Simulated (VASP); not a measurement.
Here is a VASP 6.6.1 calculation.

Contents of INCAR:

```
SYSTEM = Li
ALGO = Normal
EDIFF = 1E-6
ENCUT = 750
GGA = PS
GGA_COMPAT = .False.
ISIF = 2
ISMEAR = -1
LASPH = .True.
LCHARG = .False.
LREAL = .False.
LWAVE = .False.
NBANDS = 10
NELM = 120
PREC = Accurate
SIGMA = 0.05
```

KPOINTS

```
k-points
0
Gamma
  7 7 7
  0 0 0
```

The input POSCAR:

```
Li
1.0
    3.4389331639      0.0000000000      0.0000000000
    0.0000000000      3.4389331639      0.0000000000
    0.0000000000      0.0000000000      3.4389331639
Li
2
Direct
    0.0000000000      0.0000000000      0.0000000000
    0.5000000000      0.5000000000      0.5000000000
```

Potentials or basis: VASP PAW PBE potentials, release 64 (Li_sv).

The run is started by

```bash
$ cat potpaw_PBE.64/Li_sv/POTCAR > POTCAR
$ mpirun -np 1 vasp_std > vasp.out
```

**Question.** Estimate the pressure.

**Answer.** -0.1 GPa.

**Question.** What does it give for the band gap on the k mesh?

**Answer.** Zero (bands 3 and 4 overlap by 2.02 eV).

Caveat: the PAW data sets were made with another functional, which shifts forces and pressure a little.

Time and hardware: the PBEsol single point behind this (2 atoms in its input) took 7.6 s of wall time on one MPI rank of Intel Xeon 8481C. The host was shared with other jobs.
